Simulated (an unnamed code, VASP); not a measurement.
**One calculation of Li, two programs**

POSCAR

```
Li
1.0
   -1.7546500000      1.7546500000      1.7546500000
    1.7546500000     -1.7546500000      1.7546500000
    1.7546500000      1.7546500000     -1.7546500000
Li
1
Direct
    0.0000000000      0.0000000000      0.0000000000
```

Contents of INCAR.step1:

```
SYSTEM = Li
ALGO = Normal
EDIFF = 1E-5
ENCUT = 600
GGA = PE
ISMEAR = -1
LASPH = .TRUE.
LCHARG = .FALSE.
LREAL = .FALSE.
LWAVE = .TRUE.
NBANDS = 8
NELM = 80
PREC = Accurate
SIGMA = 0.05
```

File INCAR.step2:

```
SYSTEM = Li
AEXX = 0.25
ALGO = Normal
EDIFF = 1E-6
EDIFFG = -0.01
ENCUT = 600
GGA = PE
IBRION = 2
ISIF = 3
ISMEAR = -1
ISTART = 1
LASPH = .TRUE.
LCHARG = .FALSE.
LHFCALC = .TRUE.
LREAL = .FALSE.
LWAVE = .FALSE.
NELM = 80
NSW = 60
PREC = Accurate
PRECFOCK = Normal
SIGMA = 0.05
```

Contents of KPOINTS:

```
k-points
0
G
  6 6 6
  0 0 0
```

The input input.yaml:

```yaml
crystal:
  lattice:
    - [-1.75465, 1.75465, 1.75465]
    - [1.75465, -1.75465, 1.75465]
    - [1.75465, 1.75465, -1.75465]
  atoms:
    - { symbol: Li, position: [0.0, 0.0, 0.0] }
hamiltonian:
  xc: pbe0
  pseudopotentials: { kind: paw }
kpoints:
  mp_grid: { grid: [6, 6, 6] }
scf:
  occupations: { method: fermi_dirac, width: 0.05 }
output:
  forces: true
  stress: true
relax:
  f_tol: 0.01
  max_steps: 40
  cell: { stress_tol: 0.05 }
```

Alike in both runs: task relaxation of cell and atoms; functional PBE0; k mesh 6 × 6 × 6; occupations fermi-dirac, width 0.05 eV; no spin polarisation.

|  | VASP | unnamed code |
| --- | --- | --- |
| version | VASP 6.6.1 | unnamed code |
| potentials or method | VASP PAW PBE potentials, release 64 (Li_sv) | unnamed-code PAW |
| plane-wave cutoff (eV) | 600 | 420 |
| valence electrons in the cell | 3 | 3 |

The unnamed code gave:

| Quantity | Value |
| --- | --- |
| gap on the k mesh at the Fermi level, each at its own relaxed structure (eV) | none |
| relaxed volume (Å³/atom) | 21.06 |
| relaxed length of the cell vector where the two differ most in proportion (Å) | 3.013 |

Q: Estimate VASP's values.

A: gap on the k mesh at the Fermi level, each at its own relaxed structure (eV): none; relaxed volume (Å³/atom): 20.75; relaxed length of the cell vector where the two differ most in proportion (Å): 2.999.

A gap of «none» marks a metal or a gap that the smearing closes.

The k mesh is coarse, so the values compare programs but aren't converged. Noted on VASP's run: the cutoff is under 1.25 times that of the potentials, so the pressure is a little rough. Noted on the unnamed code's run: the plane-wave basis is chosen anew once the cell has moved, so the energies of steps on either side of that aren't comparable.

How long it took:

|  | VASP | unnamed code |
| --- | --- | --- |
| wall time | not given | 14 s |
| run on | 1 core | 2 threads |
| processor | Intel Xeon Platinum 8259CL (Skylake/Cascade Lake) | Intel Xeon at 2.7 GHz |
| launch command | `mpirun -np 1 vasp_std > vasp.out` | `dft run input.yaml --threads 2 --pin off --max-ram 5632MiB --backend cpu --events-out ev --progress --plain --runs-dir out` |

Each time is that of a single run on a shared host, so it is rough. The unnamed code's time covers its whole relaxation, of 4 steps. The unnamed code was a development build.
